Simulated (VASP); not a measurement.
Runs of VASP 6.6.1 on Be3CdSe4. The structure is that of space group P4/mmm (No. 123), or close to it. The cells are those of the table. 

```csv
task,cell,k mesh,gap on the mesh (eV),pressure (GPa),largest force (eV/Å)
single point,"a = 3.858, b = 3.858, c = 9.683 Å, 8 atoms",3 × 3 × 1,none,0.3,0.04
single point,"a = 4.357, b = 4.357, c = 7.616 Å, 8 atoms",3 × 3 × 2,none,0.0,0.02
single point,"a = 5.064, b = 5.064, c = 7.141 Å, 8 atoms",3 × 3 × 2,none,(a),0.01
single point,"a = 4.368, b = 4.368, c = 7.605 Å, 8 atoms",3 × 3 × 2,none,(b),0.07
relaxation of cell and atoms,"relaxed from a = 3.920, b = 3.920, c = 11.095 Å, 8 atoms",3 × 3 × 1,none,0.0,0.08
single point,"a = 3.168, b = 3.168, c = 17.870 Å, 8 atoms",4 × 4 × 1,none,0.0,0.07
single point,"a = 5.504, b = 5.504, c = 8.839 Å, 8 atoms",3 × 3 × 2,none,0.0,0.02
```

Alike in all rows: level PBE; potentials or basis VASP PAW PBE potentials, release 64 (Be, Cd, Se); no spin polarisation; cutoff (eV) 600; smearing gaussian 0.15 eV.

Q: Estimate the missing entries.

A: (a) 0.1; (b) -0.2.

Caveats: all runs use coarse meshes; the relaxation stopped at a loose force limit of 0.08 eV/Å, so its end isn't a converged minimum (some runs).

A k mesh can miss the band edges, and the runs leave out spin-orbit coupling on Cd, Se.

A gap of «none» marks levels without a gap at the run's occupations.

Wall times with 8 atoms in the input: PBE single point (6 runs), 21 to 55 s each; PBE cell relaxation, 2.6 min. They ran on one MPI rank of Intel Xeon 6975P-C (Granite Rapids) or Intel Xeon Platinum 8375C (Ice Lake). Launch command: `mpirun -np 1 vasp_std > vasp.out`. Each time covers all that its run computed. The hosts were shared with other jobs, which can slow a run.
